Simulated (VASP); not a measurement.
TiH4, 10 atoms in the cell. The structure is monoclinic, space group C2/m (No. 12). Conventional cell: a = 6.417 Å, b = 3.002 Å, c = 6.954 Å, α = 90.00°, β = 117.20°, γ = 90.00°. Within 2.4 Å of Ti (site symmetry m) lie 10 H at 1.82 to 1.98 Å. Within 2.4 Å of H (site symmetry m) lie 10 H at 1.73 to 2.30 Å and 2 Ti at 1.82 Å. Within 2.6 Å of H (site symmetry m) lie 3 Ti at 1.92 to 1.98 Å and 12 H at 2.01 to 2.54 Å. H (site symmetry m) has 9 H at 1.87 to 2.47 Å and 3 Ti at 1.91 to 1.96 Å within 2.5 Å. H (site symmetry m) has 11 H at 1.67 to 2.30 Å and 2 Ti at 1.82 to 1.83 Å within 2.4 Å. 

| Property | Result |
| --- | --- |
| Program | VASP 6.6.1 |
| Task | single point |
| Functional | PBE |
| Potentials or basis | VASP PAW PBE potentials, release 64 (Ti_sv, H) |
| Cutoff | 520 eV |
| k mesh | 6 × 6 × 4 |
| Occupations | gaussian, width 0.1 eV |
| Spin | no spin polarisation |
| Dipole correction | no |
| Further INCAR settings | ALGO = Normal; EDIFF = 1e-06; NBANDS = 27 |

Potentials or basis: VASP PAW PBE potentials, release 64 (Ti_sv, H).

Launch:

```console
$ cat potpaw_PBE.64/Ti_sv/POTCAR potpaw_PBE.64/H/POTCAR > POTCAR
$ mpirun -np 1 vasp_std > vasp.out
```

Hardware: 1 thread of Intel(R) Xeon(R) 6975P-C (Granite Rapids) (shared host).

Problem. How long does it take, and how much memory?

Solution. Run time: 38 s on 1 thread of Intel(R) Xeon(R) 6975P-C (Granite Rapids), with other jobs on the host, peak memory 0.22 GiB. Counts: scf iterations 13, k points 47.
